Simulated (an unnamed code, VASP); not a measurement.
**One calculation of Ti2Co, two programs**

The input INCAR:

```
SYSTEM = Ti2Co
  PREC = Accurate
  ENCUT = 520
  EDIFF = 1E-6
  ISMEAR = 0
  SIGMA = 0.2
  LREAL = .False.
  LASPH = .True.
  NELM = 150
  ALGO = Normal
  ISIF = 2
  LWAVE = .False.
  LCHARG = .True.
  ISPIN = 2
  MAGMOM = 0 0 0 0 1.1 1.1
  LORBIT = 11
  LMAXMIX = 4
  GGA = PS
  LELF = .True.
  LVHAR = .True.
  NBANDS = 46
```

Contents of KPOINTS:

```
regular mesh
0
Gamma
  10 10 10
  0 0 0
```

The input POSCAR:

```
Ti2Co
1.0
    0.0000000000      3.4908822035      3.4908822035
    3.4908822035      0.0000000000      3.4908822035
    3.4908822035      3.4908822035      0.0000000000
Ti Co
4 2
Direct
    0.1250000000      0.1250000000      0.1250000000
    0.6250000000      0.1250000000      0.1250000000
    0.1250000000      0.1250000000      0.6250000000
    0.1250000000      0.6250000000      0.1250000000
    0.5000000000      0.5000000000      0.5000000000
    0.7500000000      0.7500000000      0.7500000000
```

Input for the unnamed code:

```yaml
crystal:
  lattice:
    - [0.0, 3.4908822035, 3.4908822035]
    - [3.4908822035, 0.0, 3.4908822035]
    - [3.4908822035, 3.4908822035, 0.0]
  atoms:
    - { symbol: Ti, position: [0.125, 0.125, 0.125] }
    - { symbol: Ti, position: [0.625, 0.125, 0.125] }
    - { symbol: Ti, position: [0.125, 0.125, 0.625] }
    - { symbol: Ti, position: [0.125, 0.625, 0.125] }
    - { symbol: Co, position: [0.5, 0.5, 0.5], spin: 1.1 }
    - { symbol: Co, position: [0.75, 0.75, 0.75], spin: 1.1 }
basis:
  ecutwfc: 420
kpoints:
  mp_grid: { grid: [10, 10, 10] }
hamiltonian:
  xc: pbesol
scf:
  occupations: { method: gaussian, width: 0.2 }
  n_extra_bands: 24
output:
  eigenvalues: true
  populations: true
  optics: { e_range: [0, 14], sigma: 0.1, nscf_kmesh: { grid: [14, 14, 14] } }
magnetization:
  spin_polarized: true
checkpoint:
  read: start.run
  write: ck
  compress: false
  write_wavefunctions: false
  write_every: 100000
```

Alike in both runs: task single point; functional PBEsol; k mesh 10 × 10 × 10; occupations gaussian, width 0.2 eV; collinear spin.

```csv
,VASP,unnamed code
version,VASP 6.6.1,unnamed code
potentials or method,"VASP PAW PBE potentials, release 64 (Ti_sv, Co)","scalar-relativistic, plane waves, PAW"
plane-wave cutoff (eV),520,420
valence electrons in the cell,66,82
```

```tsv
	VASP	unnamed code	unnamed code less VASP
gap on the k mesh at the Fermi level (eV)	none	none	-
net moment per atom (μB)	0.28	0.29	+0.006
size of the moment on the site where the two differ most (μB)	0.96	1.00	+0.038
```

VASP's potentials were made for PBE, not for PBEsol. Site moments also hang on the region over which each program counts them. A gap of «none» marks a metal or a gap that the smearing closes. The functional is the same, so the differences come from potentials, cutoffs and numerics. VASP's potentials hold 66 valence electrons a cell and the unnamed code's 82, so a difference there can come from the potentials and not from the codes. The unnamed code's warnings: optics on partly filled bands, stability check not made.

Cost of the runs:

|  | unnamed code | VASP |
| --- | --- | --- |
| wall time | 5.5 min | not given |
| run on | 2 threads | 1 core |
| processor | Arm Neoverse V2 | Intel Xeon Platinum 8488C (Sapphire Rapids) |
| launch command | `dft run input.yaml --threads 2 --pin off --max-ram 6144MiB --backend cpu --events-out ev --progress --plain --runs-dir out` | `mpirun -np 1 vasp_std > vasp.out` |

Each run was timed once on a host shared with other jobs, which can slow it. A time includes anything else that the run computed. The unnamed code was a development build. These times show the scale of the cost.
